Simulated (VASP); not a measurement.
# Cr (P6_3/mmc) in VASP: single point with PBE

Aim: the single point of Cr with PBE.

Everything below comes from runs of VASP 6.6.1. Logs are shortened: lines on timing, memory, paths and dates and some standing lists are left out, and cuts for length are marked.

**1. The cell of the first run**

Symmetry: P6_3/mmc, No. 194, hexagonal system. Conventional cell: a = 2.212 Å, b = 2.212 Å, c = 3.828 Å, α = 90.00°, β = 90.00°, γ = 120.00°. Within 2.9 Å of Cr (site symmetry -6m2) lie 12 Cr at 2.21 to 2.30 Å.

This isn't the form of Cr at room conditions, which is bcc.

**2. Single point, PBE**

Input file INCAR:

```
  PREC = Accurate
  ENCUT = 600
  EDIFF = 1E-6
  ISMEAR = -1
  SIGMA = 0.1
  LREAL = False
  LASPH = True
  NELM = 120
  ALGO = Normal
  ISIF = 2
  LWAVE = False
  LCHARG = False
  GGA = PE
  NBANDS = 21
  GGA_COMPAT = False
```

Input file KPOINTS:

```
Automatic mesh
0
Gamma
  17 17 9
```

Input file POSCAR:

```
Cr
1.0
    2.2119492345      0.0000000000      0.0000000000
   -1.1059746173      1.9156042290      0.0000000000
    0.0000000000      0.0000000000      3.8284182233
Cr
2
Direct
    0.3333333333      0.6666666667      0.2500000000
    0.6666666667      0.3333333333      0.7500000000
```

Potentials or basis: VASP PAW PBE potentials, release 64 (Cr_sv).

Run with:

```sh
$ cat potpaw_PBE.64/Cr_sv/POTCAR > POTCAR
$ mpirun -np 1 vasp_std > vasp.out
```

OUTCAR:

```text
PREC = Accurate
   ENCUT = 600
   EDIFF = 1E-6
   ISMEAR = -1
   LREAL = False
   LASPH = True
   NELM = 120
   ISIF = 2
   GGA = PE

 ion  position               nearest neighbor table
   1  0.333  0.667  0.250-   2 2.30   2 2.30   2 2.30   2 2.30   2 2.30   2 2.30
   2  0.667  0.333  0.750-   1 2.30   1 2.30   1 2.30   1 2.30   1 2.30   1 2.30

  LATTYP: Found a hexagonal cell.
 ALAT       =     2.2119492345
 C/A-ratio  =     1.7307893706

  Lattice vectors:

 A1 = (   2.2119492345,   0.0000000000,   0.0000000000)
 A2 = (  -1.1059746173,   1.9156042290,   0.0000000000)
 A3 = (   0.0000000000,   0.0000000000,   3.8284182233)

Analysis of symmetry for initial positions (statically):
=====================================================================
 Subroutine PRICEL returns:
 Original cell was already a primitive cell.

 Routine SETGRP: Setting up the symmetry group for a
 hexagonal supercell.

 Subroutine GETGRP returns: Found 24 space group operations
 (whereof 12 operations were pure point group operations)
 out of a pool of 24 trial point group operations.

The static configuration has the point symmetry D_3d.
 The point group associated with its full space group is D_6h.

Analysis of symmetry for dynamics (positions and initial velocities):
=====================================================================
 Subroutine PRICEL returns:
 Original cell was already a primitive cell.

 Routine SETGRP: Setting up the symmetry group for a
 hexagonal supercell.

 Subroutine GETGRP returns: Found 24 space group operations
 (whereof 12 operations were pure point group operations)
 out of a pool of 24 trial point group operations.

The dynamic configuration has the point symmetry D_3d.
 The point group associated with its full space group is D_6h.

 Subroutine INISYM returns: Found 24 space group operations
 (whereof 12 operations are pure point group operations),
 and found     1 'primitive' translations

----------------------------------------------------------------------------------------

                                     Primitive cell

  volume of cell :      16.2218

  direct lattice vectors                    reciprocal lattice vectors
     2.211949235  0.000000000  0.000000000     0.452089941  0.261014249  0.000000000
    -1.105974617  1.915604229  0.000000000     0.000000000  0.522028499  0.000000000
     0.000000000  0.000000000  3.828418223     0.000000000  0.000000000  0.261204482

  length of vectors
     2.211949235  2.211949235  3.828418223     0.522028499  0.522028499  0.261204482

  position of ions in fractional coordinates (direct lattice)
     0.333333333  0.666666667  0.250000000
     0.666666667  0.333333333  0.750000000

  ion indices of the primitive-cell ions
   primitive index   ion index
                 1           1
                 2           2

----------------------------------------------------------------------------------------

 KPOINTS: Automatic mesh

Automatic generation of k-mesh.
 Grid dimensions read from file:
 generate k-points for:   17   17    9

 Generating k-lattice:

  Cartesian coordinates                     Fractional coordinates (reciprocal lattice)
     0.026593526  0.015353779  0.000000000     0.058823529  0.000000000  0.000000000
     0.000000000  0.030707559  0.000000000     0.000000000  0.058823529  0.000000000
     0.000000000  0.000000000  0.029022720     0.000000000  0.000000000  0.111111111

  Length of vectors
     0.030707559  0.030707559  0.029022720

  Shift w.r.t. Gamma in fractional coordinates (k-lattice)
     0.000000000  0.000000000  0.000000000

 Subroutine IBZKPT returns following result:
 ===========================================

 Found    165 irreducible k-points:

 Following reciprocal coordinates:
            Coordinates               Weight
  0.000000  0.000000  0.000000      1.000000
  0.058824  0.000000  0.000000      6.000000
  0.117647  0.000000  0.000000      6.000000
  0.176471  0.000000  0.000000      6.000000
  0.235294  0.000000  0.000000      6.000000
  0.294118  0.000000  0.000000      6.000000
[... 16 lines left out ...]
  0.411765  0.117647  0.000000     12.000000
  0.176471  0.176471  0.000000      6.000000
 [... further k-points ...]
   k-points           NKPTS =    165   k-points in BZ     NKDIM =    165   number of bands    NBANDS=     21
   number of dos      NEDOS =    301   number of ions     NIONS =      2
   total plane-waves  NPLWV =  10368
   dimension x,y,z NGX =    18 NGY =   18 NGZ =   32
   dimension x,y,z NGXF=    36 NGYF=   36 NGZF=   64
   ions per type =               2
   NGX,Y,Z   is equivalent  to a cutoff of  13.53, 13.53, 13.90 a.u.
   NGXF,Y,Z  is equivalent  to a cutoff of  27.06, 27.06, 27.79 a.u.
 SYSTEM =  unknown system
   PREC   = accura    normal or accurate (medium, high low for compatibility)
   ISTART =      0    job   : 0-new  1-cont  2-samecut
   ICHARG =      2    charge: 1-file 2-atom 10-const
   ISPIN  =      1    spin polarized calculation?
   LNONCOLLINEAR =      F non collinear calculations
   LSORBIT =      F    spin-orbit coupling
   LASPH  =      T    aspherical Exc in radial PAW
   ENCUT  =  600.0 eV  44.10 Ry    6.64 a.u.   4.42  4.42  7.65*2*pi/ulx,y,z
   NELM   =    120;   NELMIN=  2; NELMDL= -5     # of ELM steps
   EDIFF  = 0.1E-05   stopping-criterion for ELM
   LREAL  =      F    real-space projection
   EDIFFG = 0.1E-04   stopping-criterion for IOM
   NSW    =      0    number of steps for IOM
   IBRION =     -1    ionic relax: 0-MD 1-quasi-New 2-CG
   NFREE  =      0    steps in history (QN), initial steepest desc. (CG)
   ISIF   =      2    stress and relaxation
   ISYM   =      2    0-nonsym 1-usesym 2-fastsym
   POTIM  = 0.5000    time-step for ionic-motion
   TEBEG  =    0.0;   TEEND  =   0.0 temperature during run
   PSTRESS=    0.0 pullay stress
   NELECT =      28.0000    total number of electrons
   NUPDOWN=      -1.0000    fix difference up-down
   EMIN   =  10.00;   EMAX   =-10.00  energy-range for DOS
   EFERMI =   0.00;   METHOD = LEGACY
   ISMEAR =    -1;   SIGMA  =   0.10  broadening in eV -4-tet -1-fermi 0-gaus
   EFERMI_NEDOS =   21; number of points for ismear=-14 and -15
   IALGO  =     38    algorithm
   IMIX   =      4    mixing-type and parameters
     AMIX     =   0.40;   BMIX     =  1.00
     AMIX_MAG =   1.60;   BMIX_MAG =  1.00
  volume/ion in A,a.u.               =       8.11        54.74
  Fermi-wavevector in a.u.,A,eV,Ry     =   1.963786  3.711017 52.470240  3.856454
  Thomas-Fermi vector in A             =   2.988140
   LORBIT       =      0    0 simple, 1 ext, 2 COOP (PROOUT), +10 PAW based schemes
   GGA     = PE    functional components
   LHFCALC =     F    Hartree Fock is set to
   AEXX    =    0.0000 exact exchange contribution
   IVDW    =     0    specifies the selected vdW correction
   LEPSILON=     F    determine dielectric tensor
   LRPA    =     F    only Hartree local field effects (RPA)
 non-spin polarized calculation
  energy-cutoff  :      600.00
  volume of cell :       16.22
 maximum number of plane-waves:       562
 NGX is ok and might be reduce to    18
   NGX =  9   NGY =  9   NGZ = 15

 number of electron      27.9999974 magnetization

 Free energy of the ion-electron system (eV)
  ---------------------------------------------------
  ext. energy  EPLUGINS =         0.00000000
  ---------------------------------------------------
  free energy    TOTEN  =       -15.10837281 eV

  energy without entropy =      -15.02972815  energy(sigma->0) =      -15.06905048

 E-fermi :  20.8288     XC(G=0): -15.9075

 val. band max:       20.8210095339   @ k =   0.2353   0.2353   0.3333
 cond. band min:      20.8380874364   @ k =   0.4118   0.1765   0.0000
 fundamental gap:      0.0170779025
 Fermi energy:        20.8287669257

 k-point     1 :       0.0000    0.0000    0.0000
  band No.  band energies     occupation
      1     -51.1030      2.00000
      2     -50.4940      2.00000
      3     -23.3600      2.00000
      4     -20.9333      2.00000
      5     -20.8948      2.00000
      6     -20.8948      2.00000
[... 13 lines left out ...]
     20      24.3939      0.00000
     21      34.8433      0.00000

 k-point     2 :       0.0588    0.0000    0.0000
  band No.  band energies     occupation
      1     -51.0795      2.00000
      2     -50.4790      2.00000
      3     -23.3288      2.00000
      4     -20.9802      2.00000
      5     -20.9385      2.00000
      6     -20.9188      2.00000
[... 13 lines left out ...]
     20      25.2550      0.00000
     21      34.8253      0.00000

 k-point     3 :       0.1176    0.0000    0.0000
  band No.  band energies     occupation
      1     -51.0114      2.00000
      2     -50.4363      2.00000
      3     -23.2376      2.00000
      4     -21.2238      2.00000
      5     -20.9868      2.00000
      6     -20.9856      2.00000
[... 13 lines left out ...]
     20      26.7700      0.00000
     21      34.7752      0.00000

 k-point     4 :       0.1765    0.0000    0.0000
  band No.  band energies     occupation
      1     -50.9056      2.00000
      2     -50.3722      2.00000
      3     -23.0931      2.00000
      4     -21.5920      2.00000
      5     -21.3419      2.00000
      6     -21.0836      2.00000
[... 13 lines left out ...]
     20      28.4158      0.00000
     21      34.7021      0.00000

 k-point     5 :       0.2353    0.0000    0.0000
  band No.  band energies     occupation
      1     -50.7734      2.00000
      2     -50.2968      2.00000
      3     -22.9072      2.00000
      4     -22.0313      2.00000
      5     -21.7555      2.00000
      6     -21.1978      2.00000
[... 13 lines left out ...]
     20      30.0946      0.00000
     21      34.6115      0.00000
[... 382 lines left out ...]
     20      33.9911      0.00000
     21      34.4193      0.00000

 k-point    22 :       0.3529    0.1176    0.0000
  band No.  band energies     occupation
      1     -50.3434      2.00000
      2     -50.1117      2.00000
      3     -23.0935      2.00000
      4     -22.7478      2.00000
      5     -22.2158      2.00000
      6     -21.6671      2.00000
[... 13 lines left out ...]
     20      33.2288      0.00000
     21      35.4820      0.00000

 k-point    23 :       0.4118    0.1176    0.0000
  band No.  band energies     occupation
      1     -50.2777      2.00000
      2     -50.1004      2.00000
      3     -23.2354      2.00000
      4     -22.8580      2.00000
      5     -22.0852      2.00000
      6     -21.7257      2.00000
[... 13 lines left out ...]
     20      31.8111      0.00000
     21      36.6577      0.00000

 k-point    24 :       0.1765    0.1765    0.0000
  band No.  band energies     occupation
      1     -50.5969      2.00000
      2     -50.2058      2.00000
      3     -22.6446      2.00000
      4     -22.3099      2.00000
      5     -22.2946      2.00000
      6     -21.4004      2.00000
[... 13 lines left out ...]
     20      32.2992      0.00000
     21      34.8272      0.00000

 [... further k-points ...]

------------------------ aborting loop because EDIFF is reached ----------------------------------------

  FORCE on cell =-STRESS in cart. coord.  units (eV):
  Direction    XX          YY          ZZ          XY          YZ          ZX
  --------------------------------------------------------------------------------------
  -------------------------------------------------------------------------------------
  Total       19.1587174     19.1587174     19.1814525     -0.0000000      0.0000000      0.0000000
  in kB     1892.2420795   1892.2420795   1894.4875536     -0.0000000      0.0000000      0.0000000
  external PRESSURE =    1892.9905709 kB  Pullay stress =       0.0000000 kB

 VOLUME and BASIS-vectors are now :
 -----------------------------------------------------------------------------
  energy-cutoff  :      600.00
  volume of cell :       16.22
      direct lattice vectors                 reciprocal lattice vectors
     2.211949235  0.000000000  0.000000000     0.452089941  0.261014249  0.000000000
    -1.105974617  1.915604229  0.000000000     0.000000000  0.522028499  0.000000000
     0.000000000  0.000000000  3.828418223     0.000000000  0.000000000  0.261204482

 POSITION                                       TOTAL-FORCE (eV/Angst)
 -----------------------------------------------------------------------------------
     -0.00000      1.27707      0.95710        -0.000000      0.000000      0.000000
      1.10597      0.63853      2.87131         0.000000      0.000000      0.000000
 -----------------------------------------------------------------------------------
    total drift:                                0.000000     -0.000000      0.000000

  FREE ENERGIE OF THE ION-ELECTRON SYSTEM (eV)
  ---------------------------------------------------
  free  energy   TOTEN  =       -15.1083728108 eV

  energy  without entropy=      -15.0297281489  energy(sigma->0) =      -15.06905048
```

Run time: 50 s. Hardware: 1 thread of AMD EPYC 7R43 (Zen 3), shared host; peak memory 0.13 GiB.

Results:

```
Free energy            : -15.1084 eV
Pressure               : 189.3 GPa
Band gap on the k mesh : zero (bands 14 and 15 overlap by 2.47 eV)
```

Stress tensor (GPa, compression positive):
```
189.22   0.00   0.00
  0.00 189.22   0.00
  0.00   0.00 189.45
```

Caveat: the cell stands under pressure; the run has no spin polarisation.
